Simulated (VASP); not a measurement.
Input of a VASP 6.6.1 run:

File INCAR:

```
SYSTEM = WSe2
ALGO     = Normal         ! electronic algorithm
EDIFF    = 1E-6           ! SCF threshold, eV
ENCUT    = 500            ! plane-wave cutoff, eV
GGA      = PS             ! functional
GGA_COMPAT= .False.      
ISIF     = 2              ! what is computed and relaxed
ISMEAR   = 0              ! smearing method
IVDW     = 12             ! dispersion correction
LASPH    = .True.         ! aspherical terms in the spheres
LCHARG   = .False.        ! write CHGCAR
LREAL    = .False.        ! projectors in reciprocal space
LWAVE    = .False.        ! write WAVECAR
NBANDS   = 20             ! bands
NELM     = 120            ! most SCF steps
PREC     = Accurate       ! precision mode
SIGMA    = 0.02           ! smearing width, eV
```

The input KPOINTS:

```
k-points
0
Gamma
  9 9 2
  0 0 0
```

The input POSCAR:

```
WSe2
1.0
    3.2406518336      0.0000000000      0.0000000000
   -1.6203259168      2.8064868127      0.0000000000
    0.0000000000      0.0000000000     16.6406834401
W Se
1 2
Direct
    0.0000000000      0.0000000000      0.0000000000
    0.3333333333      0.6666666667      0.1010121272
    0.3333333333      0.6666666667      0.8989878728
```

Potentials or basis: VASP PAW PBE potentials, release 64 (W_sv, Se).

Run with:

```console
$ cat potpaw_PBE.64/W_sv/POTCAR potpaw_PBE.64/Se/POTCAR > POTCAR
$ mpirun -np 1 vasp_std > vasp.out
```

Task: Predict the band gap on the k mesh.

Result: 1.73 eV (least direct gap 1.81 eV).

Task: What does it give for the largest force?

Result: 0.059 eV/Å.

Task: Estimate the dispersion energy per atom.

Result: -0.293 eV.

Forces on the atoms (eV/Å):
```
W    0.000  0.000  0.000
Se   0.000  0.000  0.059
Se   0.000  0.000 -0.059
```

Caveat: there is no dipole correction, which matters where the two faces differ; the PAW data sets were made with another functional, which shifts forces and pressure a little; spin-orbit coupling is left out, which moves the levels of the heavy elements.

Run time: the PBEsol+D3(BJ) single point behind this (3 atoms in its input) took 1.7 min (wall time) on one MPI rank of Intel Xeon 8259CL. The host was shared with other jobs.
